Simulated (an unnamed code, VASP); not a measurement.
**TaP3: VASP beside the unnamed code**

Contents of INCAR:

```
PREC = Accurate ; ENCUT = 600
EDIFF = 1E-6 ; ISMEAR = 0
SIGMA = 0.1 ; LREAL = F
LASPH = T ; NELM = 60
ALGO = Normal ; ISIF = 3
LWAVE = F ; LCHARG = F
GGA = PE ; IBRION = 2
NSW = 90 ; EDIFFG = -0.04
```

Contents of KPOINTS:

```
Automatic mesh
0
Gamma
  6 6 4
```

File POSCAR:

```
TaP3
1.0
    5.6852440124      0.0000000000      0.0000000000
   -2.8426220063      4.9235657415      0.0000000000
    0.0000000000      0.0000000000      5.1360341087
Ta P
2 6
Direct
    0.0000000000      0.0000000000      0.0000000000
    0.0000000000      0.0000000000      0.5000000000
    0.3115000000      0.3115000000      0.2500000000
    0.0000000000      0.3115000000      0.7500000000
    0.6885000000      0.0000000000      0.2500000000
    0.6885000000      0.6885000000      0.7500000000
    0.0000000000      0.6885000000      0.2500000000
    0.3115000000      0.0000000000      0.7500000000
```

Input for the unnamed code:

```yaml
crystal:
  lattice:
    - [5.6852440124, 0.0, 0.0]
    - [-2.8426220063, 4.9235657415, 0.0]
    - [0.0, 0.0, 5.1360341087]
  atoms:
    - { symbol: Ta, position: [0.0, 0.0, 0.0] }
    - { symbol: Ta, position: [0.0, 0.0, 0.5] }
    - { symbol: P, position: [0.3115, 0.3115, 0.25] }
    - { symbol: P, position: [0.0, 0.3115, 0.75] }
    - { symbol: P, position: [0.6885, 0.0, 0.25] }
    - { symbol: P, position: [0.6885, 0.6885, 0.75] }
    - { symbol: P, position: [0.0, 0.6885, 0.25] }
    - { symbol: P, position: [0.3115, 0.0, 0.75] }
basis:
  ecutwfc: 420
kpoints:
  mp_grid: { grid: [6, 6, 4] }
hamiltonian:
  xc: pbe
scf:
  occupations: { method: gaussian, width: 0.1 }
  lower_state_search: "off"
output:
  forces: true
  stress: true
  eigenvalues: true
relax:
  adjacent_minimum: "off"
  f_tol: 0.04
  max_steps: 70
  cell: { stress_tol: 0.4 }
```

Alike in both runs: task relaxation of cell and atoms; functional PBE; k mesh 6 × 6 × 4; occupations gaussian, width 0.1 eV; no spin polarisation.

|  | VASP | unnamed code |
| --- | --- | --- |
| version | VASP 6.6.1 | unnamed code |
| potentials or method | VASP PAW PBE potentials, release 64 (Ta_pv, P) | scalar-relativistic, plane waves, PAW |
| plane-wave cutoff (eV) | 600 | 420 |
| valence electrons in the cell | 52 | 56 |

VASP gave:

| Quantity | Value |
| --- | --- |
| gap on the k mesh at the Fermi level, each at its own relaxed structure (eV) | none |
| relaxed volume (Å³/atom) | 16.68 |
| relaxed length of the cell vector where the two differ most in proportion (Å) | 6.533 |

Problem. Which values does the unnamed code return?

Solution. gap on the k mesh at the Fermi level, each at its own relaxed structure (eV): none; relaxed volume (Å³/atom): 16.77; relaxed length of the cell vector where the two differ most in proportion (Å): 6.550.

A gap of «none» marks a metal or a gap that the smearing closes. VASP's potentials hold 52 valence electrons a cell and the unnamed code's 56, so a difference there can come from the potentials and not from the codes.

Spin-orbit coupling is off throughout.

Cost of the runs:

- unnamed code: 121 s of wall time on 1 thread of an Arm Neoverse V1, started by `dft run input.yaml --threads 1 --pin off --max-ram 2560MiB --backend cpu --events-out ev --progress --plain --runs-dir out`.

Each time is that of a single run on a host shared with other jobs, which can slow it. The unnamed code's time covers its whole relaxation, of 13 steps. The unnamed code was a development build.
